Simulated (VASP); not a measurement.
Here is a VASP 6.6.1 calculation.

INCAR

```
SYSTEM = Na
PREC = Accurate
ENCUT = 520
EDIFF = 1E-6
ISMEAR = 0
SIGMA = 0.05
LREAL = .FALSE.
LASPH = .TRUE.
NELM = 80
ALGO = Fast
ISIF = 2
LWAVE = .FALSE.
LCHARG = .TRUE.
GGA = PE
LELF = .TRUE.
LVHAR = .TRUE.
NBANDS = 18
```

File KPOINTS:

```
regular mesh
0
G
  10 10 4
  0 0 0
```

File POSCAR:

```
Na
1.0
    3.1966520447     -1.8565520294      0.0000000000
    3.1966520447      1.8565520294      0.0000000000
   -2.1744518352      0.0000000000      9.3648511597
Na
3
Direct
    0.0000000000      0.0000000000      0.0000000000
    0.2224150000      0.2224150000      0.6666760000
    0.7775850000      0.7775850000      0.3333240000
```

Potentials or basis: VASP PAW PBE potentials, release 64 (Na_pv).

Command:

```sh
$ cat potpaw_PBE.64/Na_pv/POTCAR > POTCAR
$ mpirun -np 1 vasp_std > vasp.out
```

Predict the band gap on the k mesh.

zero (an odd number of electrons rules out a gap without spin polarisation).

Predict the pressure.

0.0 GPa.

Stress tensor (GPa, compression positive):
```
 0.24  0.00 -0.17
 0.00  0.16  0.00
-0.17  0.00 -0.41
```

The PBE single point behind this (3 atoms in its input) took 2.6 min on one MPI rank of Intel Xeon Platinum 8259CL (Skylake/Cascade Lake). The host was shared with other jobs.
